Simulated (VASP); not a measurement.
InP:

```
CELL_PARAMETERS angstrom
0.00000 2.83260 2.83260
2.83260 0.00000 2.83260
2.83260 2.83260 0.00000
ATOMIC_POSITIONS crystal
In 0.00000 0.00000 0.00000
P 0.25000 0.25000 0.25000
```

* Program: VASP 6.6.1
* Task: relaxation of cell and atoms
* Functional: PBEsol
* Potentials or basis: VASP PAW PBE potentials, release 64 (In_d, P)
* Cutoff: 500 eV
* k mesh: 6 × 6 × 6
* Occupations: fermi-dirac, width 0.03 eV
* Spin: no spin polarisation

At the start: pressure 9.5 GPa; volume 22.73 Å³/atom.

Problem. Where does the relaxation end?

Solution. Over 3 steps the energy falls by 71.5 meV/atom and the volume is 25.40 Å³/atom (+11.8 %); space group F-43m (No. 216, to 0.1 Å) before and after.

Step by step:
```tsv
step	energy change (eV)	largest force (eV/Å)	pressure (GPa)	volume (Å³)
1	0.0000	0.0000	9.53	45.46
2	-0.0822	0.0000	-4.33	54.94
3	-0.1431	0.0000	-0.03	50.81
```

Final structure:
```yaml
crystal:
  lattice:
    - [0.00000, 2.93965, 2.93965]
    - [2.93965, 0.00000, 2.93965]
    - [2.93965, 2.93965, 0.00000]
  atoms:
    - { symbol: In, position: [0.00000, 0.00000, 0.00000] }
    - { symbol: P, position: [0.25000, 0.25000, 0.25000] }
```

Caveat: the PAW data sets were made with another functional, which shifts forces and pressure a little.

Time and hardware: the PBEsol cell relaxation behind this (2 atoms in its input) needed 58 s of wall time on one MPI rank of Intel Xeon 8259CL. Launch command: `mpirun -np 1 vasp_std > vasp.out`. The host was shared with other jobs.
